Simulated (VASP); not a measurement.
# Ti (Fm-3m) in VASP: single point with r2SCAN+D4+U

Aim: the single point of Ti with r2SCAN+D4+U.

Program: VASP 6.6.1. These are calculated values, not measurements. Logs are shortened: lines on timing, memory, paths and dates and some standing lists are left out, and cuts for length are marked.

**1. The cell of the first run**

It takes space group Fm-3m (No. 225, cubic). Conventional cell: a = 4.060 Å, b = 4.060 Å, c = 4.060 Å, α = 90.00°, β = 90.00°, γ = 90.00°. Within 3.8 Å of Ti (site symmetry m-3m) lie 12 Ti at 2.87 Å.

This isn't the form of Ti at room conditions, which is hcp.

**2. Single point, r2SCAN+D4+U**

Contents of POSCAR:

```
Ti
1.0
    0.0000000000      2.0300000000      2.0300000000
    2.0300000000      0.0000000000      2.0300000000
    2.0300000000      2.0300000000      0.0000000000
Ti
1
Direct
    0.0000000000      0.0000000000      0.0000000000
```

Contents of INCAR.step1:

```
SYSTEM = Ti
  PREC = Accurate
  ENCUT = 550
  ISMEAR = 1
  SIGMA = 0.025
  LREAL = .FALSE.
  LASPH = .TRUE.
  NELM = 200
  LMAXMIX = 4
  LDAU = .TRUE.
  LDAUTYPE = 2
  LDAUL = 2
  LDAUU = 4.5
  LDAUJ = 0
  NBANDS = 12
  GGA = PE
  ALGO = Normal
  EDIFF = 1E-5
  LWAVE = .TRUE.
  LCHARG = .FALSE.
  GGA_COMPAT = .FALSE.
```

Contents of INCAR.step2:

```
SYSTEM = Ti
  PREC = Accurate
  ENCUT = 550
  EDIFF = 1E-6
  ISMEAR = 1
  SIGMA = 0.025
  LREAL = .FALSE.
  LASPH = .TRUE.
  NELM = 200
  ALGO = Normal
  ISIF = 2
  LWAVE = .FALSE.
  LCHARG = .FALSE.
  LMAXMIX = 4
  LDAU = .TRUE.
  LDAUTYPE = 2
  LDAUL = 2
  LDAUU = 4.5
  LDAUJ = 0
  LDAUPRINT = 1
  METAGGA = R2SCAN
  LMIXTAU = .TRUE.
  IVDW = 13
  VDW_S6 = 1.0
  VDW_S8 = 0.6018749
  VDW_A1 = 0.51559235
  VDW_A2 = 5.77342911
  NBANDS = 12
  ISTART = 1
  GGA_COMPAT = .FALSE.
```

Contents of KPOINTS:

```
Automatic mesh
0
G
  11 11 11
  0 0 0
```

Potentials or basis: VASP PAW PBE potentials, release 64 (Ti_sv).

Run with:

```
> cat potpaw_PBE.64/Ti_sv/POTCAR > POTCAR
> cp INCAR.step1 INCAR
> mpirun -np 1 vasp_std > vasp.out
> cp INCAR.step2 INCAR
> mpirun -np 1 vasp_std > vasp.out
```

OUTCAR:

```text
SYSTEM = Ti
   PREC = Accurate
   ENCUT = 550
   EDIFF = 1E-6
   ISMEAR = 1
   LREAL = .FALSE.
   LASPH = .TRUE.
   NELM = 200
   ISIF = 2
   METAGGA = R2SCAN
   IVDW = 13
   ISTART = 1

 ion  position               nearest neighbor table
   1  0.000  0.000  0.000-

  LATTYP: Found a face centered cubic cell.
 ALAT       =     4.0600000000

  Lattice vectors:

 A1 = (   0.0000000000,   2.0300000000,   2.0300000000)
 A2 = (   2.0300000000,   0.0000000000,   2.0300000000)
 A3 = (   2.0300000000,   2.0300000000,   0.0000000000)

Analysis of symmetry for initial positions (statically):
=====================================================================
 Subroutine PRICEL returns:
 Original cell was already a primitive cell.

 Routine SETGRP: Setting up the symmetry group for a
 face centered cubic supercell.

 Subroutine GETGRP returns: Found 48 space group operations
 (whereof 48 operations were pure point group operations)
 out of a pool of 48 trial point group operations.

The static configuration has the point symmetry O_h .

Analysis of symmetry for dynamics (positions and initial velocities):
=====================================================================
 Subroutine PRICEL returns:
 Original cell was already a primitive cell.

 Routine SETGRP: Setting up the symmetry group for a
 face centered cubic supercell.

 Subroutine GETGRP returns: Found 48 space group operations
 (whereof 48 operations were pure point group operations)
 out of a pool of 48 trial point group operations.

The dynamic configuration has the point symmetry O_h .

 Subroutine INISYM returns: Found 48 space group operations
 (whereof 48 operations are pure point group operations),
 and found     1 'primitive' translations

----------------------------------------------------------------------------------------

                                     Primitive cell

  volume of cell :      16.7309

  direct lattice vectors                    reciprocal lattice vectors
     0.000000000  2.030000000  2.030000000    -0.246305419  0.246305419  0.246305419
     2.030000000  0.000000000  2.030000000     0.246305419 -0.246305419  0.246305419
     2.030000000  2.030000000  0.000000000     0.246305419  0.246305419 -0.246305419

  length of vectors
     2.870853532  2.870853532  2.870853532     0.426613499  0.426613499  0.426613499

  position of ions in fractional coordinates (direct lattice)
     0.000000000  0.000000000  0.000000000

  ion indices of the primitive-cell ions
   primitive index   ion index
                 1           1

----------------------------------------------------------------------------------------

 KPOINTS: Automatic mesh

Automatic generation of k-mesh.
 Grid dimensions read from file:
 generate k-points for:   11   11   11

 Generating k-lattice:

  Cartesian coordinates                     Fractional coordinates (reciprocal lattice)
    -0.022391402  0.022391402  0.022391402     0.090909091  0.000000000  0.000000000
     0.022391402 -0.022391402  0.022391402     0.000000000  0.090909091  0.000000000
     0.022391402  0.022391402 -0.022391402     0.000000000  0.000000000  0.090909091

  Length of vectors
     0.038783045  0.038783045  0.038783045

  Shift w.r.t. Gamma in fractional coordinates (k-lattice)
     0.000000000  0.000000000  0.000000000

 Subroutine IBZKPT returns following result:
 ===========================================

 Found     56 irreducible k-points:

 Following reciprocal coordinates:
            Coordinates               Weight
  0.000000  0.000000  0.000000      1.000000
  0.090909  0.000000  0.000000      8.000000
  0.181818  0.000000  0.000000      8.000000
  0.272727  0.000000  0.000000      8.000000
  0.363636  0.000000  0.000000      8.000000
  0.454545  0.000000  0.000000      8.000000
[... 16 lines left out ...]
 -0.272727  0.181818  0.000000     24.000000
 -0.181818  0.181818  0.000000     12.000000
 [... further k-points ...]
   k-points           NKPTS =     56   k-points in BZ     NKDIM =     56   number of bands    NBANDS=     12
   number of dos      NEDOS =    301   number of ions     NIONS =      1
   total plane-waves  NPLWV =  13824
   dimension x,y,z NGX =    24 NGY =   24 NGZ =   24
   dimension x,y,z NGXF=    48 NGYF=   48 NGZF=   48
   ions per type =               1
   NGX,Y,Z   is equivalent  to a cutoff of  13.90, 13.90, 13.90 a.u.
   NGXF,Y,Z  is equivalent  to a cutoff of  27.80, 27.80, 27.80 a.u.
 SYSTEM =  Ti
   PREC   = accura    normal or accurate (medium, high low for compatibility)
   ISTART =      1    job   : 0-new  1-cont  2-samecut
   ICHARG =      0    charge: 1-file 2-atom 10-const
   ISPIN  =      1    spin polarized calculation?
   LNONCOLLINEAR =      F non collinear calculations
   LSORBIT =      F    spin-orbit coupling
   LASPH  =      T    aspherical Exc in radial PAW
   ENCUT  =  550.0 eV  40.42 Ry    6.36 a.u.   5.49  5.49  5.49*2*pi/ulx,y,z
   NELM   =    200;   NELMIN=  2; NELMDL=  0     # of ELM steps
   EDIFF  = 0.1E-05   stopping-criterion for ELM
   LREAL  =      F    real-space projection
   EDIFFG = 0.1E-04   stopping-criterion for IOM
   NSW    =      0    number of steps for IOM
   IBRION =     -1    ionic relax: 0-MD 1-quasi-New 2-CG
   NFREE  =      0    steps in history (QN), initial steepest desc. (CG)
   ISIF   =      2    stress and relaxation
   ISYM   =      2    0-nonsym 1-usesym 2-fastsym
   POTIM  = 0.5000    time-step for ionic-motion
   TEBEG  =    0.0;   TEEND  =   0.0 temperature during run
   PSTRESS=    0.0 pullay stress
   NELECT =      12.0000    total number of electrons
   NUPDOWN=      -1.0000    fix difference up-down
   EMIN   =  10.00;   EMAX   =-10.00  energy-range for DOS
   EFERMI =   0.00;   METHOD = LEGACY
   ISMEAR =     1;   SIGMA  =   0.03  broadening in eV -4-tet -1-fermi 0-gaus
   EFERMI_NEDOS =   21; number of points for ismear=-14 and -15
   IALGO  =     38    algorithm
   IMIX   =      4    mixing-type and parameters
     AMIX     =   0.40;   BMIX     =  1.00
     AMIX_MAG =   1.60;   BMIX_MAG =  1.00
  volume/ion in A,a.u.               =      16.73       112.91
  Fermi-wavevector in a.u.,A,eV,Ry     =   1.465421  2.769245 29.217967  2.147460
  Thomas-Fermi vector in A             =   2.581280
   LORBIT       =      0    0 simple, 1 ext, 2 COOP (PROOUT), +10 PAW based schemes
 LDA+U is selected, type is set to LDAUTYPE =  2
   angular momentum for each species LDAUL =     2
   U (eV)           for each species LDAUU =   4.5
   J (eV)           for each species LDAUJ =   0.0
   METAGGA = R2SCAN    functional components
   LHFCALC =     F    Hartree Fock is set to
   AEXX    =    0.0000 exact exchange contribution
   IVDW    =    13    specifies the selected vdW correction
   LEPSILON=     F    determine dielectric tensor
   LRPA    =     F    only Hartree local field effects (RPA)
 non-spin polarized calculation
 Methfessel and Paxton  Order N= 1 SIGMA  =   0.03
  energy-cutoff  :      550.00
  volume of cell :       16.73
 maximum number of plane-waves:       531
 NGX is ok and might be reduce to    24

atom =   1  type =  1  l = 2

 onsite density matrix

spin component  1

  0.2091  0.0000 -0.0000  0.0000  0.0000
  0.0000  0.2091 -0.0000  0.0000  0.0000
 -0.0000 -0.0000  0.1088 -0.0000  0.0000
  0.0000  0.0000 -0.0000  0.2091  0.0000
  0.0000  0.0000  0.0000  0.0000  0.1088

spin component  2

  0.2091  0.0000 -0.0000  0.0000  0.0000
  0.0000  0.2091 -0.0000  0.0000  0.0000
 -0.0000 -0.0000  0.1088 -0.0000  0.0000
  0.0000  0.0000 -0.0000  0.2091  0.0000
  0.0000  0.0000  0.0000  0.0000  0.1088

 occupancies and eigenvectors

  o =  0.1088  v =  0.0000 -0.0000 -0.2939 -0.0000 -0.9558  0.0000  0.0000  0.0000  0.0000  0.0000      0.0000  0.0000  0.0000  0.0000  0.0000  0.0000  0.0000  0.0000  0.0000  0.0000
  o =  0.1088  v =  0.0000  0.0000  0.0000  0.0000  0.0000  0.0000 -0.0000 -0.2939 -0.0000 -0.9558      0.0000  0.0000  0.0000  0.0000  0.0000  0.0000  0.0000  0.0000  0.0000  0.0000
  o =  0.1088  v =  0.0000  0.0000  0.9558 -0.0000 -0.2939  0.0000  0.0000  0.0000  0.0000  0.0000      0.0000  0.0000  0.0000  0.0000  0.0000  0.0000  0.0000  0.0000  0.0000  0.0000
  o =  0.1088  v =  0.0000  0.0000  0.0000  0.0000  0.0000  0.0000  0.0000  0.9558 -0.0000 -0.2939      0.0000  0.0000  0.0000  0.0000  0.0000  0.0000  0.0000  0.0000  0.0000  0.0000
  o =  0.2091  v =  0.0000  0.0000  0.0000  0.0000  0.0000  0.0000  0.7381 -0.0000 -0.6747  0.0000      0.0000  0.0000  0.0000  0.0000  0.0000  0.0000  0.0000  0.0000  0.0000  0.0000
  o =  0.2091  v =  0.0000  0.7381 -0.0000 -0.6747  0.0000  0.0000  0.0000  0.0000  0.0000  0.0000      0.0000  0.0000  0.0000  0.0000  0.0000  0.0000  0.0000  0.0000  0.0000  0.0000
  o =  0.2091  v =  0.0000  0.0000  0.0000  0.0000  0.0000  0.0000  0.6747  0.0000  0.7381  0.0000      0.0000  0.0000  0.0000  0.0000  0.0000  0.0000  0.0000  0.0000  0.0000  0.0000
  o =  0.2091  v =  1.0000  0.0000  0.0000  0.0000  0.0000  0.0000  0.0000  0.0000  0.0000  0.0000      0.0000  0.0000  0.0000  0.0000  0.0000  0.0000  0.0000  0.0000  0.0000  0.0000
  o =  0.2091  v =  0.0000  0.0000  0.0000  0.0000  0.0000  1.0000  0.0000  0.0000  0.0000  0.0000      0.0000  0.0000  0.0000  0.0000  0.0000  0.0000  0.0000  0.0000  0.0000  0.0000
  o =  0.2091  v =  0.0000  0.6747  0.0000  0.7381  0.0000  0.0000  0.0000  0.0000  0.0000  0.0000      0.0000  0.0000  0.0000  0.0000  0.0000  0.0000  0.0000  0.0000  0.0000  0.0000

 number of electron      12.0000002 magnetization

 Free energy of the ion-electron system (eV)
  ---------------------------------------------------
  ext. energy  EPLUGINS =         0.00000000
  ---------------------------------------------------
  free energy    TOTEN  =        -9.60694612 eV

  energy without entropy =       -9.60699228  energy(sigma->0) =       -9.60696151

 E-fermi :   9.2102     XC(G=0): -12.6913

 val. band max:        9.1812198133   @ k =   0.2727   0.0909   0.0000
 cond. band min:       9.2236252430   @ k =  -0.3636   0.2727   0.0000
 fundamental gap:      0.0424054298
 Fermi energy:         9.2101650613

 k-point     1 :       0.0000    0.0000    0.0000
  band No.  band energies     occupation
      1     -51.0162      2.00000
      2     -25.7311      2.00000
      3     -25.7311      2.00000
      4     -25.7311      2.00000
      5       2.0053      2.00000
      6      10.3550      0.00000
      7      10.3550      0.00000
      8      10.3550      0.00000
      9      12.7248      0.00000
     10      12.7248      0.00000
     11      24.6442      0.00000
     12      29.7101      0.00000

 k-point     2 :       0.0909    0.0000    0.0000
  band No.  band energies     occupation
      1     -51.0049      2.00000
      2     -25.7932      2.00000
      3     -25.7387      2.00000
      4     -25.7387      2.00000
      5       2.2894      2.00000
      6      10.1541      0.00000
      7      10.4556      0.00000
      8      10.4556      0.00000
      9      12.6513      0.00000
     10      12.6513      0.00000
     11      24.9065      0.00000
     12      27.8381      0.00000

 k-point     3 :       0.1818    0.0000    0.0000
  band No.  band energies     occupation
      1     -50.9744      2.00000
      2     -25.9580      2.00000
      3     -25.7592      2.00000
      4     -25.7592      2.00000
      5       3.0937      2.00000
      6       9.6750     -0.00000
      7      10.6666      0.00000
      8      10.6666      0.00000
      9      12.5520      0.00000
     10      12.5520      0.00000
     11      24.4933      0.00000
     12      25.8948      0.00000
[... 286 lines left out ...]
 k-point    23 :      -0.2727    0.1818    0.0000
  band No.  band energies     occupation
      1     -50.8866      2.00000
      2     -26.2737      2.00000
      3     -25.9675      2.00000
      4     -25.8101      2.00000
      5       5.8614      2.00000
      6       8.8002      2.00000
      7       9.9210      0.00000
      8      11.3445      0.00000
      9      12.1672      0.00000
     10      14.1227      0.00000
     11      20.8831      0.00000
     12      23.1813      0.00000

 k-point    24 :      -0.1818    0.1818    0.0000
  band No.  band energies     occupation
      1     -50.9208      2.00000
      2     -26.1498      2.00000
      3     -25.9019      2.00000
      4     -25.7788      2.00000
      5       4.6803      2.00000
      6       9.0397      2.00000
      7      10.3797      0.00000
      8      11.3157      0.00000
      9      11.8127      0.00000
     10      13.4749      0.00000
     11      23.1865      0.00000
     12      23.7046      0.00000

 [... further k-points ...]

------------------------ aborting loop because EDIFF is reached ----------------------------------------

  DFT-D4 for vdW energy calculation

  Edisp (eV):   -0.06966

  FORCE on cell =-STRESS in cart. coord.  units (eV):
  Direction    XX          YY          ZZ          XY          YZ          ZX
  --------------------------------------------------------------------------------------
  -------------------------------------------------------------------------------------
  Total       1.90613     1.90613     1.90613    -0.00000    -0.00000     0.00000
  in kB     182.53426   182.53426   182.53426    -0.00000    -0.00000     0.00000
  external pressure =      182.53 kB  Pullay stress =        0.00 kB

 VOLUME and BASIS-vectors are now :
 -----------------------------------------------------------------------------
  energy-cutoff  :      550.00
  volume of cell :       16.73
      direct lattice vectors                 reciprocal lattice vectors
     0.000000000  2.030000000  2.030000000    -0.246305419  0.246305419  0.246305419
     2.030000000  0.000000000  2.030000000     0.246305419 -0.246305419  0.246305419
     2.030000000  2.030000000  0.000000000     0.246305419  0.246305419 -0.246305419

 POSITION                                       TOTAL-FORCE (eV/Angst)
 -----------------------------------------------------------------------------------
      0.00000      0.00000      0.00000         0.000000      0.000000      0.000000
 -----------------------------------------------------------------------------------
    total drift:                                0.000000      0.000000      0.000000

  FREE ENERGIE OF THE ION-ELECTRON SYSTEM (eV)
  ---------------------------------------------------
  free  energy   TOTEN  =        -9.6766039498 eV

  energy  without entropy=       -9.6766501164  energy(sigma->0) =       -9.67661934
```

Wall time 37 s (1 thread of Intel Xeon 8259CL, shared host); peak memory 0.15 GiB.

What came out:

| Quantity | Value |
| --- | --- |
| Free energy | -9.6766 eV |
| Pressure | 18.3 GPa |
| Band gap on the k mesh | zero (bands 6 and 7 overlap by 1.46 eV) |
| Dispersion energy per atom | -0.070 eV |

Levels at points of the mesh, in eV from the Fermi level:
```csv
k point,band 3,band 4,band 5,band 6,band 7,band 8,band 9,band 10
"(0.00, 0.00, 0.00)",-34.94,-34.94,-7.20,1.14,1.14,1.14,3.51,3.51
```

Eigenvalues of the final occupation matrices:
| site | spin | trace | eigenvalues |
| --- | --- | --- | --- |
| site 1 d | 1 | 0.84 | 0.11 0.11 0.21 0.21 0.21 |
| site 1 d | 2 | 0.84 | 0.11 0.11 0.21 0.21 0.21 |

Caveat: the cell stands under pressure; the PAW data sets were made with another functional, which shifts forces and pressure a little; U without spin polarisation on a metal has little footing; the U is typed as a test and isn't derived for this compound.

The gap in the log of VASP goes by the Fermi energy; the results here count the filled bands.